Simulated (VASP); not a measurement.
# VN (Fm-3m) in VASP: further runs

VN is run at these levels: PBEsol; tasks: relaxation of cell and atoms, single point.

Everything below comes from runs of VASP 6.6.1. Logs are shortened: lines on timing, memory, paths and dates and some standing lists are left out, and cuts for length are marked.

## 1. The cell of the first run

The structure is cubic, space group Fm-3m (No. 225). Conventional cell: a = 4.120 Å, b = 4.120 Å, c = 4.120 Å, α = 90.00°, β = 90.00°, γ = 90.00°. Within 2.7 Å of V (site symmetry m-3m) lie 6 N at 2.06 Å. N (site symmetry m-3m) has 6 V at 2.06 Å within 2.7 Å.

## 2. Relaxation of cell and atoms, PBEsol

File INCAR:

```
SYSTEM = VN
PREC = Accurate
ENCUT = 600
EDIFF = 1E-7
ISMEAR = 0
SIGMA = 0.1
LREAL = .False.
LASPH = .True.
NELM = 120
ALGO = Normal
ISIF = 3
LWAVE = .False.
LCHARG = .False.
GGA = PS
IBRION = 2
NSW = 100
EDIFFG = -0.05
GGA_COMPAT = .False.
NELMIN = 4
```

File KPOINTS:

```
Automatic mesh
0
Gamma
  8 8 8
  0 0 0
```

File POSCAR:

```
VN
1.0
    0.0000000000      2.0600010983      2.0600010983
    2.0600010983      0.0000000000      2.0600010983
    2.0600010983      2.0600010983      0.0000000000
V N
1 1
Direct
    0.5000000000      0.5000000000      0.5000000000
    0.0000000000      0.0000000000      0.0000000000
```

Potentials or basis: VASP PAW PBE potentials, release 64 (V_sv, N).

Command:

```bash
> cat potpaw_PBE.64/V_sv/POTCAR potpaw_PBE.64/N/POTCAR > POTCAR
> mpirun -np 1 vasp_std > vasp.out
```

OUTCAR:

```text
SYSTEM = VN
   PREC = Accurate
   ENCUT = 600
   EDIFF = 1E-7
   ISMEAR = 0
   LREAL = .False.
   LASPH = .True.
   NELM = 120
   ISIF = 3
   GGA = PS
   IBRION = 2
   NSW = 100
   EDIFFG = -0.05
   NELMIN = 4

 ion  position               nearest neighbor table
   1  0.500  0.500  0.500-   2 2.06   2 2.06   2 2.06   2 2.06   2 2.06   2 2.06
   2  0.000  0.000  0.000-   1 2.06   1 2.06   1 2.06   1 2.06   1 2.06   1 2.06

  LATTYP: Found a face centered cubic cell.
 ALAT       =     4.1200021966

  Lattice vectors:

 A1 = (   0.0000000000,   2.0600010983,   2.0600010983)
 A2 = (   2.0600010983,   0.0000000000,   2.0600010983)
 A3 = (   2.0600010983,   2.0600010983,   0.0000000000)

Analysis of symmetry for initial positions (statically):
=====================================================================
 Subroutine PRICEL returns:
 Original cell was already a primitive cell.

 Routine SETGRP: Setting up the symmetry group for a
 face centered cubic supercell.

 Subroutine GETGRP returns: Found 48 space group operations
 (whereof 48 operations were pure point group operations)
 out of a pool of 48 trial point group operations.

The static configuration has the point symmetry O_h .

Analysis of symmetry for dynamics (positions and initial velocities):
=====================================================================
 Subroutine PRICEL returns:
 Original cell was already a primitive cell.

 Routine SETGRP: Setting up the symmetry group for a
 face centered cubic supercell.

 Subroutine GETGRP returns: Found 48 space group operations
 (whereof 48 operations were pure point group operations)
 out of a pool of 48 trial point group operations.

The dynamic configuration has the point symmetry O_h .

 Subroutine INISYM returns: Found 48 space group operations
 (whereof 48 operations are pure point group operations),
 and found     1 'primitive' translations

----------------------------------------------------------------------------------------

                                     Primitive cell

  volume of cell :      17.4837

  direct lattice vectors                    reciprocal lattice vectors
[... 97 lines left out ...]
   PSTRESS=    0.0 pullay stress
   NELECT =      18.0000    total number of electrons
   NUPDOWN=      -1.0000    fix difference up-down
   EMIN   =  10.00;   EMAX   =-10.00  energy-range for DOS
   EFERMI =   0.00;   METHOD = LEGACY
   ISMEAR =     0;   SIGMA  =   0.10  broadening in eV -4-tet -1-fermi 0-gaus
   EFERMI_NEDOS =   21; number of points for ismear=-14 and -15
   IALGO  =     38    algorithm
   IMIX   =      4    mixing-type and parameters
     AMIX     =   0.40;   BMIX     =  1.00
     AMIX_MAG =   1.60;   BMIX_MAG =  1.00
  volume/ion in A,a.u.               =       8.74        58.99
  Fermi-wavevector in a.u.,A,eV,Ry     =   1.653058  3.123828 37.179312  2.732602
  Thomas-Fermi vector in A             =   2.741562
   LORBIT       =      0    0 simple, 1 ext, 2 COOP (PROOUT), +10 PAW based schemes
   GGA     = PS    functional components
   LHFCALC =     F    Hartree Fock is set to
   AEXX    =    0.0000 exact exchange contribution
   IVDW    =     0    specifies the selected vdW correction
   LEPSILON=     F    determine dielectric tensor
   LRPA    =     F    only Hartree local field effects (RPA)
 conjugate gradient relaxation of ions
 non-spin polarized calculation
 Gauss-broadening in eV      SIGMA  =   0.10
  energy-cutoff  :      600.00
  volume of cell :       17.48
 maximum number of plane-waves:       604
   NGX = 11   NGY = 11   NGZ = 11

--------------------------------------- Ionic step        1  -------------------------------------------

 number of electron      18.0000005 magnetization

 Free energy of the ion-electron system (eV)
  ---------------------------------------------------
  ext. energy  EPLUGINS =         0.00000000
  ---------------------------------------------------
  free energy    TOTEN  =       -20.54839175 eV

  energy without entropy =      -20.53589483  energy(sigma->0) =      -20.54214329

------------------------ aborting loop because EDIFF is reached ----------------------------------------

  FORCE on cell =-STRESS in cart. coord.  units (eV):
  Direction    XX          YY          ZZ          XY          YZ          ZX
  --------------------------------------------------------------------------------------
  -------------------------------------------------------------------------------------
  Total       -1.1428765     -1.1428765     -1.1428765      0.0000000      0.0000000      0.0000000
  in kB     -104.7315481   -104.7315481   -104.7315481      0.0000000      0.0000000      0.0000000
  external PRESSURE =    -104.7315481 kB  Pullay stress =       0.0000000 kB
[... 59 lines left out ...]
--------------------------------------- Ionic step        3  -------------------------------------------

 number of electron      18.0000005 magnetization

 Free energy of the ion-electron system (eV)
  ---------------------------------------------------
  ext. energy  EPLUGINS =         0.00000000
  ---------------------------------------------------
  free energy    TOTEN  =       -20.56739840 eV

  energy without entropy =      -20.55513139  energy(sigma->0) =      -20.56126489

 E-fermi :  12.4000     XC(G=0): -14.0013

 val. band max:       12.3569617529   @ k =   0.2500   0.0000   0.0000
 cond. band min:      12.4166157377   @ k =  -0.3750   0.2500   0.0000
 fundamental gap:      0.0596539848
 Fermi energy:        12.4000446779

 k-point     1 :       0.0000    0.0000    0.0000
  band No.  band energies     occupation
      1     -52.8258      2.00000
      2     -26.5489      2.00000
      3     -26.5489      2.00000
      4     -26.5489      2.00000
      5      -5.8388      2.00000
      6      10.0709      2.00000
      7      10.0709      2.00000
      8      10.0709      2.00000
      9      10.7189      2.00000
     10      10.7189      2.00000
     11      10.7189      2.00000
     12      11.8286      2.00000
     13      11.8286      2.00000
[... 354 lines left out ...]
  band No.  band energies     occupation
      1     -52.7238      2.00000
      2     -27.0279      2.00000
      3     -26.7448      2.00000
      4     -26.6498      2.00000
      5      -3.2033      2.00000
      6       4.1677      2.00000
      7       5.9992      2.00000
      8       6.4005      2.00000
      9      12.4851      0.22907
     10      12.7868      0.00000
     11      13.6916      0.00000
     12      15.9623      0.00000
     13      16.5984      0.00000

 [... further k-points ...]
[... 5 lines left out ...]
  --------------------------------------------------------------------------------------
  -------------------------------------------------------------------------------------
  Total       -0.0205132     -0.0205132     -0.0205132     -0.0000000      0.0000000      0.0000000
  in kB       -1.9415657     -1.9415657     -1.9415657     -0.0000000      0.0000000      0.0000000
  external PRESSURE =      -1.9415657 kB  Pullay stress =       0.0000000 kB
[... 17 lines left out ...]
  FREE ENERGIE OF THE ION-ELECTRON SYSTEM (eV)
  ---------------------------------------------------
  free  energy   TOTEN  =       -20.5673983996 eV

  energy  without entropy=      -20.5551313903  energy(sigma->0) =      -20.56126489

 reached required accuracy - stopping structural energy minimisation
```

CONTCAR:

```text
VN
   1.00000000000000
     0.0000000000000000    2.0379208697315443    2.0379208697315443
     2.0379208697315443   -0.0000000000000000    2.0379208697315443
     2.0379208697315443    2.0379208697315443   -0.0000000000000000
  V               N
     1     1
Direct
     0.5000000000000000    0.5000000000000000    0.5000000000000000
     0.0000000000000000    0.0000000000000000    0.0000000000000000

  0.00000000E+00  0.00000000E+00  0.00000000E+00
  0.00000000E+00  0.00000000E+00  0.00000000E+00
```

Run time: 9.3 s. Hardware: 1 thread of Intel Xeon 6975P-C (Granite Rapids), shared host; peak memory 0.14 GiB.

What came out:

```yaml
Free_energy: -20.5674 eV
Relaxed_volume: 8.46 Å³/atom
Relaxed_cell: a = 2.882 Å, b = 2.882 Å, c = 2.882 Å, α = 60.00°, β = 60.00°, γ = 60.00°
Space_group_after_relaxing_to_0.05_Å: Fm-3m (No. 225)
Energy_gained_by_relaxing: 9.5 meV/atom
Ionic_steps: 3
Pressure_after_relaxing: -0.2 GPa
```

The path:
| step | energy change (eV) | largest force (eV/Å) | pressure (GPa) | volume (Å³) |
| --- | --- | --- | --- | --- |
| 1 | 0.0000 | 0.0000 | -10.47 | 17.48 |
| 2 | 0.0302 | 0.0000 | 19.58 | 16.08 |
| 3 | -0.0190 | 0.0000 | -0.19 | 16.93 |

Final structure:
```
V N
1.0
     0.00000    2.03792    2.03792
     2.03792    0.00000    2.03792
     2.03792    2.03792    0.00000
V N
1 1
Direct
  0.50000 0.50000 0.50000
  0.00000 0.00000 0.00000
```

Caveat: the bands computed are all filled at some k points, so no gap is given; the PAW data sets were made with another functional, which shifts forces and pressure a little; the run has no spin polarisation.

## 3. Single point, PBEsol, collinear spin, ferromagnetic start

File INCAR:

```
SYSTEM = VN
PREC = Accurate
ENCUT = 600
EDIFF = 1E-6
ISMEAR = 0
SIGMA = 0.1
LREAL = .False.
LASPH = .True.
NELM = 200
ALGO = Normal
ISIF = 2
LWAVE = .False.
LCHARG = .False.
ISPIN = 2
MAGMOM = 2 0
LORBIT = 11
LMAXMIX = 4
GGA = PS
NBANDS = 20
GGA_COMPAT = .False.
```

KPOINTS is that of step 2.

POSCAR is that of step 2.

Potentials or basis: VASP PAW PBE potentials, release 64 (V_sv, N).

Command:

```bash
> cat potpaw_PBE.64/V_sv/POTCAR potpaw_PBE.64/N/POTCAR > POTCAR
> mpirun -np 1 vasp_std > vasp.out
```

OUTCAR:

```text
SYSTEM = VN
   PREC = Accurate
   ENCUT = 600
   EDIFF = 1E-6
   ISMEAR = 0
   LREAL = .False.
   LASPH = .True.
   NELM = 200
   ISIF = 2
   ISPIN = 2
   LORBIT = 11
   GGA = PS

 ion  position               nearest neighbor table
   1  0.500  0.500  0.500-   2 2.06   2 2.06   2 2.06   2 2.06   2 2.06   2 2.06
   2  0.000  0.000  0.000-   1 2.06   1 2.06   1 2.06   1 2.06   1 2.06   1 2.06

  LATTYP: Found a face centered cubic cell.
 ALAT       =     4.1200021966

  Lattice vectors:

 A1 = (   0.0000000000,   2.0600010983,   2.0600010983)
 A2 = (   2.0600010983,   0.0000000000,   2.0600010983)
 A3 = (   2.0600010983,   2.0600010983,   0.0000000000)

Analysis of symmetry for initial positions (statically):
=====================================================================
 Subroutine PRICEL returns:
 Original cell was already a primitive cell.

 Routine SETGRP: Setting up the symmetry group for a
 face centered cubic supercell.

 Subroutine GETGRP returns: Found 48 space group operations
 (whereof 48 operations were pure point group operations)
 out of a pool of 48 trial point group operations.

The static configuration has the point symmetry O_h .

Analysis of symmetry for dynamics (positions and initial velocities):
=====================================================================
 Subroutine PRICEL returns:
 Original cell was already a primitive cell.

 Routine SETGRP: Setting up the symmetry group for a
 face centered cubic supercell.

 Subroutine GETGRP returns: Found 48 space group operations
 (whereof 48 operations were pure point group operations)
 out of a pool of 48 trial point group operations.

The dynamic configuration has the point symmetry O_h .

Analysis of structural, dynamic, and magnetic symmetry:
=====================================================================
 Subroutine PRICEL returns:
 Original cell was already a primitive cell.

 Routine SETGRP: Setting up the symmetry group for a
 face centered cubic supercell.

 Subroutine GETGRP returns: Found 48 space group operations
 (whereof 48 operations were pure point group operations)
 out of a pool of 48 trial point group operations.

[... 140 lines left out ...]
 Free energy of the ion-electron system (eV)
  ---------------------------------------------------
  ext. energy  EPLUGINS =         0.00000000
  ---------------------------------------------------
  free energy    TOTEN  =       -20.54840148 eV

  energy without entropy =      -20.53640720  energy(sigma->0) =      -20.54240434

 E-fermi :  11.8912     XC(G=0): -13.8112

 val. band max:       11.8814626687   @ k =  -0.3750   0.2500   0.0000
 cond. band min:      11.8956604168   @ k =  -0.2500   0.1250   0.0000
 fundamental gap:      0.0141977481
 Fermi energy:        11.8911675984

 spin component 1

 k-point     1 :       0.0000    0.0000    0.0000
  band No.  band energies     occupation
      1     -53.3551      1.00000
      2     -27.0963      1.00000
      3     -27.0963      1.00000
      4     -27.0963      1.00000
      5      -6.0871      1.00000
      6       9.6385      1.00000
[... 541 lines left out ...]
     19      35.9051      0.00000
     20      40.4105      0.00000

 [... further k-points ...]

 spin component 2

 k-point     1 :       0.0000    0.0000    0.0000
  band No.  band energies     occupation
      1     -53.2916      1.00000
      2     -27.0335      1.00000
      3     -27.0335      1.00000
      4     -27.0335      1.00000
      5      -6.0773      1.00000
      6       9.6440      1.00000
[... 541 lines left out ...]
     19      35.9294      0.00000
     20      40.5205      0.00000

 [... further k-points ...]
[... 5 lines left out ...]
  --------------------------------------------------------------------------------------
  -------------------------------------------------------------------------------------
  Total       -1.1416797     -1.1416797     -1.1416797      0.0000000     -0.0000000      0.0000000
  in kB     -104.6218774   -104.6218774   -104.6218774      0.0000000     -0.0000000      0.0000000
  external PRESSURE =    -104.6218774 kB  Pullay stress =       0.0000000 kB

 VOLUME and BASIS-vectors are now :
 -----------------------------------------------------------------------------
  energy-cutoff  :      600.00
  volume of cell :       17.48
      direct lattice vectors                 reciprocal lattice vectors
     0.000000000  2.060001098  2.060001098    -0.242718317  0.242718317  0.242718317
     2.060001098  0.000000000  2.060001098     0.242718317 -0.242718317  0.242718317
     2.060001098  2.060001098  0.000000000     0.242718317  0.242718317 -0.242718317

 POSITION                                       TOTAL-FORCE (eV/Angst)
 -----------------------------------------------------------------------------------
      2.06000      2.06000      2.06000        -0.000000      0.000000     -0.000000
      0.00000      0.00000      0.00000         0.000000     -0.000000      0.000000
 -----------------------------------------------------------------------------------
    total drift:                                0.000000     -0.000000      0.000000

  FREE ENERGIE OF THE ION-ELECTRON SYSTEM (eV)
  ---------------------------------------------------
  free  energy   TOTEN  =       -20.5484014849 eV

  energy  without entropy=      -20.5364072033  energy(sigma->0) =      -20.54240434

 total charge

# of ion       s       p       d       tot
------------------------------------------
    1        2.241   6.284   3.161  11.685
    2        1.234   2.491   0.000   3.726
--------------------------------------------------
tot          3.476   8.775   3.161  15.411

 magnetization (x)

# of ion       s       p       d       tot
------------------------------------------
    1        0.001   0.000   0.061   0.062
    2        0.000   0.001   0.000   0.002
--------------------------------------------------
tot          0.001   0.002   0.061   0.063
```

It took 12 s on 1 thread of Intel Xeon 6975P-C (Granite Rapids), shared host; peak memory 0.15 GiB.

Results:

```yaml
Free_energy: -20.5484 eV
Pressure: -10.5 GPa
Net_moment: 0.07 μB per cell
Site_moments: V +0.06; N +0.00 μB
Valence_electrons_inside_the_program's_atomic_spheres: V 11.69; N 3.73
```

Caveat: the PAW data sets were made with another functional, which shifts forces and pressure a little. With open d or f shells a metallic result of PBEsol can be an artefact of self-interaction; +U or a hybrid may open a gap.

## 4. Single point, PBEsol

This run uses another cell than the first one, of 8.45 Å³/atom, 0.966 times its volume.

File INCAR:

```
SYSTEM = VN
PREC = Accurate
ENCUT = 600
EDIFF = 1E-6
ISMEAR = 0
SIGMA = 0.1
LREAL = .FALSE.
LASPH = .TRUE.
NELM = 120
ALGO = Normal
ISIF = 2
LWAVE = .FALSE.
LCHARG = .FALSE.
GGA = PS
NBANDS = 16
GGA_COMPAT = .FALSE.
```

File KPOINTS:

```
Automatic mesh
0
G
  18 18 18
  0 0 0
```

File POSCAR:

```
VN
1.0
    0.0000000000      2.0364664716      2.0364664716
    2.0364664716      0.0000000000      2.0364664716
    2.0364664716      2.0364664716      0.0000000000
V N
1 1
Direct
    0.5000000000      0.5000000000      0.5000000000
    0.0000000000      0.0000000000      0.0000000000
```

Command:

```bash
> cat potpaw_PBE.64/V_sv/POTCAR potpaw_PBE.64/N/POTCAR > POTCAR
> mpirun -np 1 vasp_std > vasp.out
```

It took 17 s on 1 thread of Intel Xeon 6975P-C (Granite Rapids), shared host; peak memory 0.18 GiB.

It converged, with:

- Free energy: -20.5689 eV
- Pressure: 0.5 GPa
- Band gap on the k mesh: zero (band 9 reaches 13.03 eV, above the bottom of band 10 at 10.75 eV)

Levels at points of the mesh, in eV from the Fermi level:
```
           k point  band 7  band 8  band 9  band 10  band 11  band 12
(0.00, 0.00, 0.00)   -2.29   -2.29   -1.63    -1.63    -1.63    -0.52
(0.50, 0.00, 0.00)   -6.34   -6.34    0.65     0.65     1.58     5.26
(0.50, 0.50, 0.00)   -4.07   -3.75   -3.75     0.52     1.31     1.31
```

Caveat: the PAW data sets were made with another functional, which shifts forces and pressure a little; the run has no spin polarisation.

## 5. Single point, PBEsol

This run uses another cell than the first one, of 8.45 Å³/atom, 0.966 times its volume.

File INCAR:

```
PREC = Accurate
ENCUT = 600
EDIFF = 1E-6
ISMEAR = 0
SIGMA = 0.1
LREAL = F
LASPH = T
NELM = 120
ALGO = Normal
ISIF = 2
LWAVE = F
LCHARG = T
GGA = PS
LELF = T
LVHAR = T
NBANDS = 16
GGA_COMPAT = F
```

File KPOINTS:

```
regular mesh
0
Gamma
  18 18 18
```

POSCAR is that of step 4.

Command:

```bash
> cat potpaw_PBE.64/V_sv/POTCAR potpaw_PBE.64/N/POTCAR > POTCAR
> mpirun -np 1 vasp_std > vasp.out
```

It took 18 s on 1 thread of Intel Xeon 6975P-C (Granite Rapids), shared host; peak memory 0.18 GiB.

Results (log left out):

```yaml
Free_energy: -20.5689 eV
Pressure: 0.5 GPa
Band_gap_on_the_k_mesh: zero (band 9 reaches 13.03 eV, above the bottom of band 10 at 10.75 eV)
```

Levels at points of the mesh, in eV from the Fermi level:
```tsv
k point	band 6	band 7	band 8	band 9	band 10	band 11	band 12	band 13
(0.00, 0.00, 0.00)	-2.29	-2.29	-2.29	-1.63	-1.63	-1.63	-0.52	-0.52
(0.50, 0.00, 0.00)	-9.22	-6.34	-6.34	0.65	0.65	1.58	5.26	5.26
(0.50, 0.50, 0.00)	-6.84	-4.07	-3.75	-3.75	0.52	1.31	1.31	2.93
```

Caveat: the PAW data sets were made with another functional, which shifts forces and pressure a little; the run has no spin polarisation.

(Continued in part 2 of 2.)
